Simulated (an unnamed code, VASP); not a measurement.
# Cd in VASP and in the unnamed code

```
Cd
1.0
     1.66744    0.96270    2.39556
    -1.66744    0.96270    2.39556
     0.00000   -1.92539    2.39556
Cd
1
Cartesian
  0.0000 0.0000 0.0000
```

Alike in both runs: functional PBE; k mesh 12 × 12 × 12; occupations gaussian, width 0.1 eV; no spin polarisation.

The unnamed code relaxed the structure, and its values are those at the end. VASP's run is a single point on that final structure, the one shown.

```csv
,VASP,unnamed code
version,VASP 6.6.1,unnamed code
potentials or method,"VASP PAW PBE potentials, release 64 (Cd)","scalar-relativistic, plane waves, PAW"
plane-wave cutoff (eV),520,420
valence electrons in the cell,12,20
```

```csv
,VASP,unnamed code,unnamed code less VASP
gap on the k mesh at the Fermi level (eV),none,none,-
pressure (GPa),0.3,0.0,-0.30
```

A gap of «none» marks a metal or a gap that the smearing closes. VASP's potentials hold 12 valence electrons a cell and the unnamed code's 20, so a difference there can come from the potentials and not from the codes.

Time and hardware:

|  | VASP | unnamed code |
| --- | --- | --- |
| wall time | not given | 7.9 s |
| run on | 1 core | 2 threads |
| processor | virtual AMD Turin | Arm Neoverse V2 |
| launch command | `mpirun -np 1 vasp_std > vasp.out` | `dft run input.yaml --threads 2 --pin off --max-ram 5120MiB --backend cpu --events-out ev --progress --plain --runs-dir out` |

Each time is that of a single run on a host shared with other jobs, which can slow it. The unnamed code's time covers its whole relaxation, of 6 steps. The unnamed code was a development build.
